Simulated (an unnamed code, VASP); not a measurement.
**Ta in VASP and in the unnamed code**

```
Ta
1.0
    -1.62349    1.62349    1.62349
     1.62349   -1.62349    1.62349
     1.62349    1.62349   -1.62349
Ta
1
Direct
  0.00000 0.00000 0.00000
```

Alike in both runs: task relaxation of cell and atoms; functional LDA; k mesh 16 × 16 × 16; occupations gaussian, width 0.1 eV; no spin polarisation.

|  | VASP | unnamed code |
| --- | --- | --- |
| version | VASP 6.6.1 | unnamed code |
| potentials or method | VASP PAW LDA potentials, release 64 (Ta_pv), cutoff 600 eV | scalar-relativistic, plane waves, PAW |
| valence electrons in the cell | 11 | 13 |

The unnamed code gave:

```
gap on the k mesh at the Fermi level, each at its own relaxed structure (eV) : none
relaxed volume (Å³/atom)                                                     : 17.21
relaxed cell length with the largest relative difference (Å)                 : 2.817
```

Q: What did VASP give for the same quantities?

A: gap on the k mesh at the Fermi level, each at its own relaxed structure (eV): none; relaxed volume (Å³/atom): 17.28; relaxed cell length with the largest relative difference (Å): 2.821.

LDA's correlation is that of Perdew and Zunger in VASP and of Perdew and Wang (1992) in the unnamed code. A gap of «none» marks a metal or a gap that the smearing closes. VASP's potentials hold 11 valence electrons a cell and the unnamed code's 13, so a difference there can come from the potentials and not from the codes.

Spin-orbit coupling is off throughout.

How long it took:

- unnamed code: 3 s of wall time on 3 threads of an Intel Xeon at 2.3 GHz, started by `dft run input.yaml --threads 3 --pin off --max-ram 6144MiB --backend cpu --events-out ev --progress --plain --runs-dir out`.

Each run was timed once on a shared host, so it is rough. The unnamed code's time covers its whole relaxation, of 5 steps. The unnamed code was a development build. These times show the scale of the cost.
